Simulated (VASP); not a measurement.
A run of VASP 6.6.1:

Contents of INCAR:

```
SYSTEM = B3SbPb
PREC = Accurate
ENCUT = 520
EDIFF = 1E-7
ISMEAR = 0
SIGMA = 0.1
LREAL = .FALSE.
LASPH = .TRUE.
NELM = 60
ALGO = Normal
ISIF = 2
LWAVE = .FALSE.
LCHARG = .FALSE.
GGA = PE
NBANDS = 22
```

Contents of KPOINTS:

```
Automatic mesh
0
G
  12 12 4
  0 0 0
```

The input POSCAR:

```
B3SbPb
1.0
    3.0810837931      0.0000000000      0.0000000000
    0.0000000000      3.0810837931      0.0000000000
    0.0000000000      0.0000000000      8.9175019801
B Sb Pb
3 1 1
Direct
    0.5000000000      0.5000000000      0.3339768839
    0.0000000000      0.5000000000      0.2488417404
    0.5000000000      0.0000000000      0.2488417404
    0.0000000000      0.0000000000      0.0179531916
    0.5000000000      0.5000000000      0.6103864436
```

Potentials or basis: VASP PAW PBE potentials, release 64 (B, Sb, Pb_d).

The run is started by

```bash
$ cat potpaw_PBE.64/B/POTCAR potpaw_PBE.64/Sb/POTCAR potpaw_PBE.64/Pb_d/POTCAR > POTCAR
$ mpirun -np 1 vasp_std > vasp.out
```

Hardware: 1 thread of Intel(R) Xeon(R) Platinum 8259CL CPU @ 2.50GHz (Skylake/Cascade Lake), with other jobs on the host.

Problem. Estimate the wall time of this run.

Solution. It took 3 min on 1 thread of Intel(R) Xeon(R) Platinum 8259CL CPU @ 2.50GHz (Skylake/Cascade Lake), on a shared host, peak memory 0.3 GiB. Counts: scf iterations 15, k points 84.
